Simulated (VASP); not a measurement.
# Sr16Ca in VASP: single point with PBEsol

Aim: the single point of Sr16Ca with PBEsol.

All numbers are computed with VASP 6.6.1; they aren't measurements. Logs are shortened: lines on timing, memory, paths and dates and some standing lists are left out, and cuts for length are marked.

### 1 The cell of the first run

The cell holds a slab with vacuum, 17 atoms: a = 12.160 Å, b = 8.598 Å, c = 19.449 Å, α = 90.00°, β = 90.00°, γ = 90.00°.

### 2 Single point, PBEsol

Contents of INCAR:

```
PREC = Accurate ; ENCUT = 520
EDIFF = 1E-6 ; ISMEAR = 0
SIGMA = 0.05 ; LREAL = Auto
LASPH = True ; NELM = 60
ALGO = Normal ; ISIF = 2
LWAVE = False ; LCHARG = False
GGA = PS ; NBANDS = 99
```

Contents of KPOINTS:

```
Automatic mesh
0
Gamma
  2 2 1
```

Contents of POSCAR:

```
Sr16Ca
1.0
   12.1600000000      0.0000000000      0.0000000000
    0.0000000000      8.5984180000      0.0000000000
    0.0000000000      0.0000000000     19.4488140000
Sr Ca
16 1
Direct
    0.2500000000      0.2500000000      0.0514170000
    0.7500000000      0.2500000000      0.0514170000
    0.2500000000      0.7500000000      0.0514170000
    0.7500000000      0.7500000000      0.0514170000
   -0.0012027248     -0.0002973802      0.1576873373
    0.5013283836     -0.0001240230      0.1575927919
    0.0000681901      0.5013766292      0.1564225299
    0.4998378961      0.5016541558      0.1564098700
    0.2500268124      0.2527182778      0.2547546730
    0.7499760158      0.2542282934      0.2590828119
    0.2500255857      0.7571186269      0.2575407264
    0.7500656273      0.7491371681      0.2660408749
   -0.0012254489      0.0131975190      0.3674316490
    0.5011952540      0.0127827135      0.3672646360
    0.0103441034      0.5029591955      0.3651014348
    0.4895554247      0.5028933508      0.3648209132
    0.7498781526      0.2809966517      0.4502985251
```

Potentials or basis: VASP PAW PBE potentials, release 64 (Sr_sv, Ca_sv).

Launch:

```
> cat potpaw_PBE.64/Sr_sv/POTCAR potpaw_PBE.64/Ca_sv/POTCAR > POTCAR
> mpirun -np 1 vasp_std > vasp.out
```

OUTCAR:

```text
PREC = Accurate
   ENCUT = 520
   EDIFF = 1E-6
   ISMEAR = 0
   LREAL = Auto
   LASPH = True
   NELM = 60
   ISIF = 2
   GGA = PS

 ion  position               nearest neighbor table
   1  0.250  0.250  0.051-   9 3.95   7 4.25   8 4.25   6 4.27   5 4.27   3 4.30   3 4.30
   2  0.750  0.250  0.051-  10 4.04   6 4.25   5 4.25   7 4.25   8 4.26   4 4.30   4 4.30
   3  0.250  0.750  0.051-  11 4.01   8 4.24   7 4.24   5 4.27   6 4.27   1 4.30   1 4.30
   4  0.750  0.750  0.051-  12 4.17   8 4.24   7 4.24   6 4.25   5 4.25   2 4.30   2 4.30
   5  0.999  1.000  0.158-  13 4.08  11 4.18   9 4.20  10 4.22   4 4.25   2 4.25   3 4.27  12 4.27
                             1 4.27   7 4.28   7 4.31
   6  0.501  1.000  0.158-  14 4.08  11 4.18   9 4.20  10 4.22   4 4.25   2 4.25   3 4.27   1 4.27
                            12 4.27   8 4.28   8 4.31
   7  0.000  0.501  0.156-  15 4.06   9 4.18  10 4.21  11 4.24   3 4.24   4 4.24   1 4.25   2 4.25
                            12 4.28   5 4.28   5 4.31
   8  0.500  0.502  0.156-  16 4.06   9 4.18  10 4.21  11 4.23   3 4.24   4 4.24   1 4.25   2 4.26
                            12 4.28   6 4.28   6 4.31
   9  0.250  0.253  0.255-   1 3.95   7 4.18   8 4.18   5 4.20   6 4.20  16 4.21  15 4.21  11 4.26
                            14 4.29  13 4.29  11 4.34
  10  0.750  0.254  0.259-  17 3.73   2 4.04   7 4.21   8 4.21   6 4.22   5 4.22  14 4.23  13 4.23
                            12 4.26  16 4.34  15 4.34  12 4.35
  11  0.250  0.757  0.258-   3 4.01   5 4.18   6 4.18  16 4.20  15 4.20   8 4.23   7 4.24   9 4.26
                            14 4.33  13 4.33   9 4.34
  12  0.750  0.749  0.266-   4 4.17  10 4.26  14 4.26  13 4.26  16 4.27  15 4.27   5 4.27   6 4.27
                             7 4.28   8 4.28  10 4.35
  13  0.999  0.013  0.367-   5 4.08  17 4.13  15 4.21  10 4.23  12 4.26   9 4.29  11 4.33  15 4.39

  14  0.501  0.013  0.367-   6 4.08  17 4.13  16 4.22  10 4.23  12 4.26   9 4.29  11 4.33  16 4.39

  15  0.010  0.503  0.365-  17 4.05   7 4.06  11 4.20   9 4.21  13 4.21  12 4.27  10 4.34  13 4.39

  16  0.490  0.503  0.365-  17 4.05   8 4.06  11 4.20   9 4.21  14 4.22  12 4.27  10 4.34  14 4.39

  17  0.750  0.281  0.450-  10 3.73  15 4.05  16 4.05  13 4.13  14 4.13

  LATTYP: Found a simple orthorhombic cell.
 ALAT       =     8.5984180000
 B/A-ratio  =     1.4142136379
 C/A-ratio  =     2.2619060855

  Lattice vectors:

 A1 = (   0.0000000000,  -8.5984180000,   0.0000000000)
 A2 = (  12.1600000000,   0.0000000000,   0.0000000000)
 A3 = (   0.0000000000,   0.0000000000,  19.4488140000)

Analysis of symmetry for initial positions (statically):
=====================================================================
 Subroutine PRICEL returns:
 Original cell was already a primitive cell.

 Routine SETGRP: Setting up the symmetry group for a
 simple orthorhombic supercell.

[... 139 lines left out ...]
   NUPDOWN=      -1.0000    fix difference up-down
   EMIN   =  10.00;   EMAX   =-10.00  energy-range for DOS
   EFERMI =   0.00;   METHOD = LEGACY
   ISMEAR =     0;   SIGMA  =   0.05  broadening in eV -4-tet -1-fermi 0-gaus
   EFERMI_NEDOS =   21; number of points for ismear=-14 and -15
   IALGO  =     38    algorithm
   IMIX   =      4    mixing-type and parameters
     AMIX     =   0.40;   BMIX     =  1.00
     AMIX_MAG =   1.60;   BMIX_MAG =  1.00
  volume/ion in A,a.u.               =     119.62       807.22
  Fermi-wavevector in a.u.,A,eV,Ry     =   0.715829  1.352721  6.971780  0.512411
  Thomas-Fermi vector in A             =   1.804092
   LORBIT       =      0    0 simple, 1 ext, 2 COOP (PROOUT), +10 PAW based schemes
   GGA     = PS    functional components
   LHFCALC =     F    Hartree Fock is set to
   AEXX    =    0.0000 exact exchange contribution
   IVDW    =     0    specifies the selected vdW correction
   LEPSILON=     F    determine dielectric tensor
   LRPA    =     F    only Hartree local field effects (RPA)
 non-spin polarized calculation
 Gauss-broadening in eV      SIGMA  =   0.05
  energy-cutoff  :      520.00
  volume of cell :     2033.51
 maximum number of plane-waves:     54840
   NGX = 45   NGY = 31   NGZ = 73

 number of electron     169.9999998 magnetization

 Free energy of the ion-electron system (eV)
  ---------------------------------------------------
  ext. energy  EPLUGINS =         0.00000000
  ---------------------------------------------------
  free energy    TOTEN  =       -25.50685411 eV

  energy without entropy =      -25.47583021  energy(sigma->0) =      -25.49134216

 E-fermi :  -0.5516     XC(G=0):  -4.2528

 val. band max:       -0.6023290669   @ k =   0.0000   0.5000   0.0000
 cond. band min:      -0.5482460855   @ k =   0.5000   0.0000   0.0000
 fundamental gap:      0.0540829814
 Fermi energy:        -0.5516039183

 k-point     1 :       0.0000    0.0000    0.0000
  band No.  band energies     occupation
      1     -43.6764      2.00000
      2     -37.8061      2.00000
      3     -37.7918      2.00000
      4     -37.7477      2.00000
      5     -37.7124      2.00000
      6     -37.6525      2.00000
[... 389 lines left out ...]
     96      -0.0721      0.00000
     97      -0.0229      0.00000
 [bands above 97 left out]

------------------------ aborting loop because EDIFF is reached ----------------------------------------

  FORCE on cell =-STRESS in cart. coord.  units (eV):
  Direction    XX          YY          ZZ          XY          YZ          ZX
  --------------------------------------------------------------------------------------
  -------------------------------------------------------------------------------------
  Total       -6.0071429     -3.7438581      0.0140760     -0.0004986      0.0097017      0.0030167
  in kB       -4.7329650     -2.9497466      0.0110903     -0.0003928      0.0076439      0.0023769
  external PRESSURE =      -2.5572071 kB  Pullay stress =       0.0000000 kB

 VOLUME and BASIS-vectors are now :
 -----------------------------------------------------------------------------
  energy-cutoff  :      520.00
  volume of cell :     2033.51
      direct lattice vectors                 reciprocal lattice vectors
    12.160000000  0.000000000  0.000000000     0.082236842  0.000000000  0.000000000
     0.000000000  8.598418000  0.000000000     0.000000000  0.116300464  0.000000000
     0.000000000  0.000000000 19.448814000     0.000000000  0.000000000  0.051417017

 POSITION                                       TOTAL-FORCE (eV/Angst)
 -----------------------------------------------------------------------------------
      3.04000      2.14960      1.00000        -0.000145     -0.006889     -0.062377
      9.12000      2.14960      1.00000         0.000274      0.001047     -0.003369
      3.04000      6.44881      1.00000        -0.000357      0.001088     -0.011051
      9.12000      6.44881      1.00000         0.000462      0.000728      0.052749
     12.14537      8.59586      3.06683        -0.000332      0.001380      0.001295
      6.09615      8.59735      3.06499        -0.001887      0.000252      0.002603
[... 9 lines left out ...]
      5.95299      4.32409      7.09533         0.000149      0.001937      0.003927
      9.11852      2.41613      8.75777        -0.000349     -0.002398     -0.004670
 -----------------------------------------------------------------------------------
    total drift:                                0.000224      0.000986     -0.001452

  FREE ENERGIE OF THE ION-ELECTRON SYSTEM (eV)
  ---------------------------------------------------
  free  energy   TOTEN  =       -25.5068541110 eV

  energy  without entropy=      -25.4758302096  energy(sigma->0) =      -25.49134216
```

OSZICAR:

```text
N       E                     dE             d eps       ncg     rms          rms(c)
DAV:   1     0.129280829532E+04    0.12928E+04   -0.72683E+04   992   0.130E+03
DAV:   2     0.125228315096E+03   -0.11676E+04   -0.11532E+04   908   0.328E+02
DAV:   3    -0.138569416807E+02   -0.13909E+03   -0.13748E+03  1136   0.752E+01
DAV:   4    -0.287329771316E+02   -0.14876E+02   -0.14707E+02  1216   0.251E+01
[... 14 lines left out ...]
DAV:  19    -0.255067242735E+02   -0.46966E-03   -0.19947E-04   680   0.216E-02    0.677E-03
DAV:  20    -0.255068228975E+02   -0.98624E-04   -0.64723E-05   640   0.131E-02    0.468E-03
DAV:  21    -0.255068475410E+02   -0.24643E-04   -0.19738E-05   624   0.773E-03    0.282E-03
DAV:  22    -0.255068531700E+02   -0.56291E-05   -0.62215E-06   648   0.407E-03    0.218E-03
DAV:  23    -0.255068541110E+02   -0.94099E-06   -0.84386E-07   600   0.152E-03
   1 F= -.25506854E+02 E0= -.25491342E+02  d E =-.310239E-01
```

Run time: 56 min. Hardware: 1 thread of Oxide Virtual Turin-like, shared host; peak memory 1.7 GiB.

What came out:

```yaml
Free_energy: -25.5069 eV
Largest_force: 0.063 eV/Å
Band_gap_on_the_k_mesh: zero (bands 85 and 86 overlap by 0.02 eV)
```

Forces on the atoms (eV/Å):
```
Sr   0.000 -0.007 -0.062
Sr   0.000  0.001 -0.003
Sr   0.000  0.001 -0.011
Sr   0.000  0.001  0.053
Sr   0.000  0.001  0.001
Sr  -0.002  0.000  0.003
Sr   0.001  0.001  0.004
Sr   0.001 -0.001  0.001
Sr  -0.001  0.003  0.001
Sr   0.000  0.001  0.008
Sr  -0.002 -0.003  0.001
Sr   0.000  0.001  0.001
Sr   0.002 -0.003  0.002
Sr  -0.001  0.000  0.005
Sr   0.002  0.004 -0.002
Sr   0.000  0.002  0.004
Ca   0.000 -0.002 -0.005
```

Levels at points of the mesh, in eV from the Fermi level:
```
           k point  band 81  band 82  band 83  band 84  band 85  band 86  band 87  band 88  band 89  band 90
(0.00, 0.00, 0.00)    -0.59    -0.50    -0.40    -0.07    -0.07     0.05     0.07     0.10     0.15     0.20
(0.50, 0.00, 0.00)    -0.57    -0.50    -0.36    -0.30    -0.28     0.00     0.04     0.16     0.19     0.22
(0.00, 0.50, 0.00)    -0.77    -0.57    -0.16    -0.05     0.02     0.16     0.21     0.23     0.30     0.33
(0.50, 0.50, 0.00)    -0.55    -0.50    -0.43    -0.37    -0.07     0.04     0.06     0.16     0.18     0.33
```

Caveat: the k points lie up to 0.37 Å⁻¹ apart; there is no dipole correction, which matters where the two faces differ; the PAW data sets were made with another functional, which shifts forces and pressure a little.

The gap in the log of VASP goes by the Fermi energy; the results here count the filled bands.